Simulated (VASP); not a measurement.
# TaN (P-62m) in VASP: a series of runs, part 2 of 3

VASP 6.6.1. The steps go on from the part before.

### Step 3. Electric field gradients, PBEsol (equal xx and yy strain of -1 %)

Input file INCAR:

```
SYSTEM = TaN
PREC     = Accurate       ! precision mode
ENCUT    = 520            ! plane-wave cutoff, eV
EDIFF    = 1E-8           ! SCF threshold, eV
ISMEAR   = -1             ! smearing method
SIGMA    = 0.01           ! smearing width, eV
LREAL    = .False.        ! projectors in reciprocal space
LASPH    = .True.         ! aspherical terms in the spheres
NELM     = 60             ! most SCF steps
ALGO     = Normal         ! electronic algorithm
ISIF     = 2              ! what is computed and relaxed
LWAVE    = .False.        ! write WAVECAR
LCHARG   = .False.        ! write CHGCAR
GGA      = PS             ! functional
LEFG     = .True.       
NBANDS   = 33             ! bands
```

Input file KPOINTS:

```
Automatic mesh
0
Gamma
  6 6 9
  0 0 0
```

Input file POSCAR:

```
TaN
1.0
    5.1440408582      0.0000000000      0.0000000000
   -2.5720204291      4.4548700613      0.0000000000
    0.0000000000      0.0000000000      2.9110000000
Ta N
3 3
Direct
    0.3333333333      0.6666666667      0.5000000000
    0.6666666667      0.3333333333      0.5000000000
    0.0000000000      0.0000000000      0.0000000000
    0.3928500000      0.0000000000      0.0000000000
    0.6071500000      0.6071500000      0.0000000000
    0.0000000000      0.3928500000      0.0000000000
```

Potentials or basis: VASP PAW PBE potentials, release 64 (Ta_pv, N).

Launch:

```
$ cat potpaw_PBE.64/Ta_pv/POTCAR potpaw_PBE.64/N/POTCAR > POTCAR
$ mpirun -np 1 vasp_std > vasp.out
```

OUTCAR:

```text
SYSTEM = TaN
   PREC = Accurate
   ENCUT = 520
   EDIFF = 1E-8
   ISMEAR = -1
   LREAL = .False.
   LASPH = .True.
   NELM = 60
   ISIF = 2
   GGA = PS

 ion  position               nearest neighbor table
   1  0.333  0.667  0.500-   4 2.15   4 2.15   6 2.15   6 2.15   5 2.15   5 2.15   2 2.97   2 2.97
                             2 2.97   3 3.31   3 3.31   3 3.31   3 3.31   3 3.31   3 3.31
   2  0.667  0.333  0.500-   6 2.15   6 2.15   4 2.15   4 2.15   5 2.15   5 2.15   1 2.97   1 2.97
                             1 2.97   3 3.31   3 3.31   3 3.31   3 3.31   3 3.31   3 3.31
   3  0.000  0.000  0.000-   5 2.02   6 2.02   4 2.02   2 3.31   1 3.31   1 3.31   2 3.31   1 3.31
                             1 3.31   2 3.31   2 3.31   2 3.31   2 3.31   1 3.31   1 3.31
   4  0.393  0.000  0.000-   3 2.02   1 2.15   1 2.15   2 2.15   2 2.15
[... 1112 lines left out ...]
   5      -0.518   -10.082    10.600    -8.283     0.000    -0.000
   6      -0.518   -10.082    10.600     8.282    -0.000    -0.000
---------------------------------------------------------------------

 Electric field gradients after diagonalization (V/A^2)
 (convention: |V_zz| > |V_xx| > |V_yy|)
----------------------------------------------------------------------
 ion       V_xx      V_yy      V_zz     asymmetry (V_yy - V_xx)/ V_zz
----------------------------------------------------------------------
   1      99.799    99.798  -199.598       0.000
   2      99.799    99.798  -199.598       0.000
   3    -101.384  -101.382   202.766       0.000
   4      10.600     4.263   -14.863       0.426
   5      10.600     4.264   -14.864       0.426
   6      10.600     4.263   -14.863       0.426
----------------------------------------------------------------------

           NMR quadrupolar parameters

 Cq : quadrupolar parameter    Cq=e*Q*V_zz/h
 eta: asymmetry parameters     (V_yy - V_xx)/ V_zz
 Q  : nuclear electric quadrupole moment in mb (millibarn)
----------------------------------------------------------------------
 ion       Cq(MHz)       eta       Q (mb)
----------------------------------------------------------------------
   1      -0.483       0.000       1.000
   2      -0.483       0.000       1.000
   3       0.490       0.000       1.000
   4      -0.036       0.426       1.000
   5      -0.036       0.426       1.000
   6      -0.036       0.426       1.000
----------------------------------------------------------------------
```

OSZICAR:

```text
N       E                     dE             d eps       ncg     rms          rms(c)
DAV:   1     0.441156683358E+03    0.44116E+03   -0.25971E+04  2310   0.153E+03
DAV:   2    -0.519939031211E+02   -0.49315E+03   -0.47016E+03  2667   0.449E+02
DAV:   3    -0.800753560049E+02   -0.28081E+02   -0.27669E+02  2836   0.104E+02
DAV:   4    -0.806167284007E+02   -0.54137E+00   -0.53820E+00  2907   0.143E+01
DAV:   5    -0.806297729391E+02   -0.13045E-01   -0.13031E-01  2980   0.172E+00    0.456E+01
DAV:   6    -0.717009337064E+02    0.89288E+01   -0.43113E+01  2952   0.359E+01    0.194E+01
DAV:   7    -0.715044116191E+02    0.19652E+00   -0.21753E+00  2879   0.799E+00    0.110E+01
DAV:   8    -0.714342768338E+02    0.70135E-01   -0.35036E-01  2840   0.359E+00    0.977E-01
DAV:   9    -0.714199995811E+02    0.14277E-01   -0.37495E-02  2986   0.146E+00    0.355E-01
DAV:  10    -0.714193042312E+02    0.69535E-03   -0.10673E-02  2748   0.532E-01    0.195E-01
DAV:  11    -0.714190861326E+02    0.21810E-03   -0.19982E-03  2976   0.277E-01    0.414E-02
DAV:  12    -0.714190566657E+02    0.29467E-04   -0.16767E-04  2825   0.780E-02    0.155E-02
DAV:  13    -0.714190566732E+02   -0.75270E-08   -0.10762E-05  2792   0.191E-02    0.466E-03
DAV:  14    -0.714190566724E+02    0.80945E-09   -0.53050E-07  2857   0.501E-03    0.106E-03
DAV:  15    -0.714190565755E+02    0.96914E-07   -0.79054E-08  2847   0.193E-03    0.297E-04
DAV:  16    -0.714190565746E+02    0.87221E-09   -0.45908E-09  1614   0.473E-04
   1 F= -.71419057E+02 E0= -.71418942E+02  d E =-.228626E-03
```

stdout:

```text
POSCAR found type information on POSCAR TaN
 POSCAR found :  2 types and       6 ions
 scaLAPACK will be used
 -----------------------------------------------------------------------------
|                                                                             |
|                                                                             |
|     You enforced a specific xc type in the INCAR file but a different       |
|     I HOPE YOU KNOW WHAT YOU ARE DOING!                                     |
|                                                                             |
 -----------------------------------------------------------------------------

 LDA part: xc-table for (Slater+PW92), standard interpolation
 POSCAR, INCAR and KPOINTS ok, starting setup
 FFT: planning ... GRIDC
 FFT: planning ... GRID_SOFT
 FFT: planning ... GRID
 WAVECAR not read
 entering main loop
ion   1

ion   2

ion   3

ion   4

ion   5

ion   6
```

It took 64 s on 1 thread of Intel Xeon Platinum 8488C (Sapphire Rapids), shared host; peak memory 0.21 GiB.

Results:

* Free energy: -71.4191 eV
* Pressure: 3.7 GPa
* Largest force: 0.193 eV/Å
* Band gap on the k mesh: zero (bands 24 and 25 overlap by 2.96 eV)
* Largest electric field gradient by atom: Ta -199.6, +202.8 (each value once); N -14.9 V/Å²

Forces in eV/Å, atoms in the order of the input:
```
Ta   0.000  0.000  0.000
Ta   0.000  0.000  0.000
Ta   0.000  0.000  0.000
N    0.193  0.000  0.000
N   -0.096 -0.167  0.000
N   -0.096  0.167  0.000
```

Levels at points of the mesh, in eV from the Fermi level:
```tsv
k point	band 22	band 23	band 24	band 25	band 26	band 27
(0.00, 0.00, 0.00)	-3.39	-1.85	-0.90	-0.90	0.49	0.49
(0.50, 0.00, 0.00)	-3.86	-2.84	-2.66	1.20	1.81	1.99
```

Electric field gradients, principal values (V/Å²):
| atom | least | middle | greatest (by size) |
| --- | --- | --- | --- |
| 1 Ta | 99.798 | 99.799 | -199.598 |
| 2 Ta | 99.798 | 99.799 | -199.598 |
| 3 Ta | -101.382 | -101.384 | 202.766 |
| 4 N | 4.263 | 10.600 | -14.863 |
| 5 N | 4.264 | 10.600 | -14.864 |
| 6 N | 4.263 | 10.600 | -14.863 |

Caveat: the cell differs from its parent crystal (equal xx and yy strain of -1 %); the stress differs along the axes, from -0 to 6 GPa; without QUAD_EFG the Cq values of the log hold for a quadrupole moment of 1 mb, not for the nuclei; the PAW data sets were made with another functional, which shifts forces and pressure a little; spin-orbit coupling is left out, which moves the levels of the heavy elements.

### Step 4. Electric field gradients, PBEsol (equal xx and yy strain of -1 %)

Input file INCAR:

```
PREC = Accurate
ENCUT = 520
EDIFF = 1E-8
ISMEAR = -1
SIGMA = 0.01
LREAL = F
LASPH = T
NELM = 80
ALGO = Normal
ISIF = 2
LWAVE = F
LCHARG = F
GGA = PS
LEFG = T
NBANDS = 33
```

Input file KPOINTS:

```
Automatic mesh
0
Gamma
  6 6 9
```

POSCAR is that of step 3.

Potentials or basis: VASP PAW PBE potentials, release 64 (Ta_pv, N).

Launch:

```
$ cat potpaw_PBE.64/Ta_pv/POTCAR potpaw_PBE.64/N/POTCAR > POTCAR
$ mpirun -np 1 vasp_std > vasp.out
```

OUTCAR:

```text
PREC = Accurate
   ENCUT = 520
   EDIFF = 1E-8
   ISMEAR = -1
   LREAL = F
   LASPH = T
   NELM = 80
   ISIF = 2
   GGA = PS

 ion  position               nearest neighbor table
   1  0.333  0.667  0.500-   4 2.15   4 2.15   6 2.15   6 2.15   5 2.15   5 2.15   2 2.97   2 2.97
                             2 2.97   3 3.31   3 3.31   3 3.31   3 3.31   3 3.31   3 3.31
   2  0.667  0.333  0.500-   6 2.15   6 2.15   4 2.15   4 2.15   5 2.15   5 2.15   1 2.97   1 2.97
                             1 2.97   3 3.31   3 3.31   3 3.31   3 3.31   3 3.31   3 3.31
   3  0.000  0.000  0.000-   5 2.02   6 2.02   4 2.02   2 3.31   1 3.31   1 3.31   2 3.31   1 3.31
                             1 3.31   2 3.31   2 3.31   2 3.31   2 3.31   1 3.31   1 3.31
   4  0.393  0.000  0.000-   3 2.02   1 2.15   1 2.15   2 2.15   2 2.15
[... 1113 lines left out ...]
   6      -0.518   -10.082    10.600     8.282    -0.000    -0.000
---------------------------------------------------------------------

 Electric field gradients after diagonalization (V/A^2)
 (convention: |V_zz| > |V_xx| > |V_yy|)
----------------------------------------------------------------------
 ion       V_xx      V_yy      V_zz     asymmetry (V_yy - V_xx)/ V_zz
----------------------------------------------------------------------
   1      99.799    99.798  -199.598       0.000
   2      99.799    99.798  -199.598       0.000
   3    -101.384  -101.382   202.766       0.000
   4      10.600     4.263   -14.863       0.426
   5      10.600     4.264   -14.864       0.426
   6      10.600     4.263   -14.863       0.426
----------------------------------------------------------------------

           NMR quadrupolar parameters

 Cq : quadrupolar parameter    Cq=e*Q*V_zz/h
 eta: asymmetry parameters     (V_yy - V_xx)/ V_zz
 Q  : nuclear electric quadrupole moment in mb (millibarn)
----------------------------------------------------------------------
 ion       Cq(MHz)       eta       Q (mb)
----------------------------------------------------------------------
   1      -0.483       0.000       1.000
   2      -0.483       0.000       1.000
   3       0.490       0.000       1.000
   4      -0.036       0.426       1.000
   5      -0.036       0.426       1.000
   6      -0.036       0.426       1.000
----------------------------------------------------------------------
```

OSZICAR:

```text
N       E                     dE             d eps       ncg     rms          rms(c)
DAV:   1     0.441156683358E+03    0.44116E+03   -0.25971E+04  2310   0.153E+03
DAV:   2    -0.519939031211E+02   -0.49315E+03   -0.47016E+03  2667   0.449E+02
DAV:   3    -0.800753560049E+02   -0.28081E+02   -0.27669E+02  2836   0.104E+02
DAV:   4    -0.806167284007E+02   -0.54137E+00   -0.53820E+00  2907   0.143E+01
DAV:   5    -0.806297729391E+02   -0.13045E-01   -0.13031E-01  2980   0.172E+00    0.456E+01
DAV:   6    -0.717009337064E+02    0.89288E+01   -0.43113E+01  2952   0.359E+01    0.194E+01
DAV:   7    -0.715044116191E+02    0.19652E+00   -0.21753E+00  2879   0.799E+00    0.110E+01
DAV:   8    -0.714342768338E+02    0.70135E-01   -0.35036E-01  2840   0.359E+00    0.977E-01
DAV:   9    -0.714199995811E+02    0.14277E-01   -0.37495E-02  2986   0.146E+00    0.355E-01
DAV:  10    -0.714193042312E+02    0.69535E-03   -0.10673E-02  2748   0.532E-01    0.195E-01
DAV:  11    -0.714190861326E+02    0.21810E-03   -0.19982E-03  2976   0.277E-01    0.414E-02
DAV:  12    -0.714190566657E+02    0.29467E-04   -0.16767E-04  2825   0.780E-02    0.155E-02
DAV:  13    -0.714190566732E+02   -0.75270E-08   -0.10762E-05  2792   0.191E-02    0.466E-03
DAV:  14    -0.714190566724E+02    0.80945E-09   -0.53050E-07  2857   0.501E-03    0.106E-03
DAV:  15    -0.714190565755E+02    0.96914E-07   -0.79054E-08  2847   0.193E-03    0.297E-04
DAV:  16    -0.714190565746E+02    0.87221E-09   -0.45908E-09  1614   0.473E-04
   1 F= -.71419057E+02 E0= -.71418942E+02  d E =-.228626E-03
```

Wall time 66 s (1 thread of Intel Xeon Platinum 8488C (Sapphire Rapids), shared host); peak memory 0.21 GiB.

Results:

| Property | Result |
| --- | --- |
| Free energy | -71.4191 eV |
| Pressure | 3.7 GPa |
| Largest force | 0.193 eV/Å |
| Band gap on the k mesh | zero (bands 24 and 25 overlap by 2.96 eV) |
| Largest electric field gradient by atom | Ta -199.6, +202.8 (each value once); N -14.9 V/Å² |

Forces in eV/Å, atoms in the order of the input:
```
Ta   0.000  0.000  0.000
Ta   0.000  0.000  0.000
Ta   0.000  0.000  0.000
N    0.193  0.000  0.000
N   -0.096 -0.167  0.000
N   -0.096  0.167  0.000
```

Electric field gradients, principal values (V/Å²):
```tsv
atom	least	middle	greatest (by size)
1 Ta	99.798	99.799	-199.598
2 Ta	99.798	99.799	-199.598
3 Ta	-101.382	-101.384	202.766
4 N	4.263	10.600	-14.863
5 N	4.264	10.600	-14.864
6 N	4.263	10.600	-14.863
```

Caveat: the cell differs from its parent crystal (equal xx and yy strain of -1 %); the stress differs along the axes, from -0 to 6 GPa; without QUAD_EFG the Cq values of the log hold for a quadrupole moment of 1 mb, not for the nuclei; the PAW data sets were made with another functional, which shifts forces and pressure a little; spin-orbit coupling is left out, which moves the levels of the heavy elements.

### Step 5. Electric field gradients, PBEsol

This run uses another cell than the first one, of 11.34 Å³/atom.

Input file INCAR:

```
ALGO     = Normal         # electronic algorithm
EDIFF    = 1E-8           # SCF threshold, eV
ENCUT    = 520            # plane-wave cutoff, eV
GGA      = PS             # functional
GGA_COMPAT= False        
ISIF     = 2              # what is computed and relaxed
ISMEAR   = -1             # smearing method
LASPH    = True           # aspherical terms in the spheres
LCHARG   = False          # write CHGCAR
LEFG     = True         
LREAL    = False          # projectors in reciprocal space
LWAVE    = False          # write WAVECAR
NBANDS   = 36             # bands
NELM     = 120            # most SCF steps
PREC     = Accurate       # precision mode
SIGMA    = 0.01           # smearing width, eV
```

Input file KPOINTS:

```
k-points
0
Gamma
  6 6 9
```

Changes to POSCAR since step 4:

```diff
@@ -2,4 +2,4 @@
 1.0
-    5.1440408582      0.0000000000      0.0000000000
-   -2.5720204291      4.4548700613      0.0000000000
+    5.1960008669      0.0000000000      0.0000000000
+   -2.5980004334      4.4998687488      0.0000000000
     0.0000000000      0.0000000000      2.9110000000
```

Potentials or basis: VASP PAW PBE potentials, release 64 (Ta_sv_GW, N).

Launch:

```
$ cat potpaw_PBE.64/Ta_sv_GW/POTCAR potpaw_PBE.64/N/POTCAR > POTCAR
$ mpirun -np 1 vasp_std > vasp.out
```

OUTCAR:

```text
EDIFF = 1E-8
   ENCUT = 520
   GGA = PS
   ISIF = 2
   ISMEAR = -1
   LASPH = True
   LREAL = False
   NELM = 120
   PREC = Accurate

 ion  position               nearest neighbor table
   1  0.333  0.667  0.500-   4 2.16   4 2.16   6 2.16   6 2.16   5 2.16   5 2.16   2 3.00   2 3.00
                             2 3.00
   2  0.667  0.333  0.500-   6 2.16   6 2.16   4 2.16   4 2.16   5 2.16   5 2.16   1 3.00   1 3.00
                             1 3.00
   3  0.000  0.000  0.000-   6 2.04   4 2.04   5 2.04
   4  0.393  0.000  0.000-   3 2.04   1 2.16   1 2.16   2 2.16   2 2.16
   5  0.607  0.607  0.000-   3 2.04   2 2.16   2 2.16   1 2.16   1 2.16
   6  0.000  0.393  0.000-   3 2.04   2 2.16   2 2.16   1 2.16   1 2.16

  LATTYP: Found a hexagonal cell.
 ALAT       =     5.1960008669
 C/A-ratio  =     0.5602385516

  Lattice vectors:

 A1 = (   5.1960008669,   0.0000000000,   0.0000000000)
 A2 = (  -2.5980004334,   4.4998687488,   0.0000000000)
 A3 = (   0.0000000000,   0.0000000000,   2.9110000000)

Analysis of symmetry for initial positions (statically):
=====================================================================
[... 1153 lines left out ...]
    total drift:                                0.000002      0.000004     -0.000001

  FREE ENERGIE OF THE ION-ELECTRON SYSTEM (eV)
  ---------------------------------------------------
  free  energy   TOTEN  =       -79.0430303071 eV

  energy  without entropy=      -79.0420309361  energy(sigma->0) =      -79.04253062

 Electric field gradients (V/A^2)
---------------------------------------------------------------------
 ion       V_xx      V_yy      V_zz      V_xy      V_xz      V_yz
---------------------------------------------------------------------
   1     103.164   103.163  -206.327    -0.000     0.000     0.000
   2     103.164   103.163  -206.327    -0.000     0.000    -0.000
   3     -83.228   -83.229   166.458    -0.001     0.000     0.000
   4     -14.175     4.688     9.487    -0.000    -0.000     0.000
   5      -0.027    -9.460     9.487    -8.169     0.000    -0.000
   6      -0.028    -9.460     9.487     8.168    -0.000    -0.000
---------------------------------------------------------------------

 Electric field gradients after diagonalization (V/A^2)
 (convention: |V_zz| > |V_xx| > |V_yy|)
----------------------------------------------------------------------
 ion       V_xx      V_yy      V_zz     asymmetry (V_yy - V_xx)/ V_zz
----------------------------------------------------------------------
   1     103.164   103.163  -206.327       0.000
   2     103.164   103.163  -206.327       0.000
   3     -83.230   -83.228   166.458       0.000
   4       9.487     4.688   -14.175       0.339
   5       9.487     4.689   -14.176       0.338
   6       9.487     4.688   -14.175       0.339
----------------------------------------------------------------------

           NMR quadrupolar parameters

 Cq : quadrupolar parameter    Cq=e*Q*V_zz/h
 eta: asymmetry parameters     (V_yy - V_xx)/ V_zz
 Q  : nuclear electric quadrupole moment in mb (millibarn)
----------------------------------------------------------------------
 ion       Cq(MHz)       eta       Q (mb)
----------------------------------------------------------------------
   1      -0.499       0.000       1.000
   2      -0.499       0.000       1.000
   3       0.402       0.000       1.000
   4      -0.034       0.339       1.000
   5      -0.034       0.338       1.000
   6      -0.034       0.339       1.000
----------------------------------------------------------------------
```

Wall time 2.2 min (1 thread of AMD EPYC 9R45 (Zen 5), shared host); peak memory 0.2 GiB.

Results:

```yaml
Free_energy: -79.0430 eV
Pressure: -4.0 GPa
Largest_force: 0.028 eV/Å
Band_gap_on_the_k_mesh: zero (bands 27 and 28 overlap by 3.09 eV)
Largest_electric_field_gradient_by_atom: Ta -206.3, +166.5 (each value once); N -14.2 V/Å²
```

Forces on the atoms (eV/Å):
```
Ta   0.000  0.000  0.000
Ta   0.000  0.000  0.000
Ta   0.000  0.000  0.000
N    0.028  0.000  0.000
N   -0.014 -0.025  0.000
N   -0.014  0.025  0.000
```

Electric field gradients, principal values (V/Å²):
| atom | least | middle | greatest (by size) |
| --- | --- | --- | --- |
| 1 Ta | 103.163 | 103.164 | -206.327 |
| 2 Ta | 103.163 | 103.164 | -206.327 |
| 3 Ta | -83.228 | -83.230 | 166.458 |
| 4 N | 4.688 | 9.487 | -14.175 |
| 5 N | 4.689 | 9.487 | -14.176 |
| 6 N | 4.688 | 9.487 | -14.175 |

Caveat: the cell stands under tension; without QUAD_EFG the Cq values of the log hold for a quadrupole moment of 1 mb, not for the nuclei; the PAW data sets were made with another functional, which shifts forces and pressure a little; spin-orbit coupling is left out, which moves the levels of the heavy elements.

(Continued in part 3 of 3.)
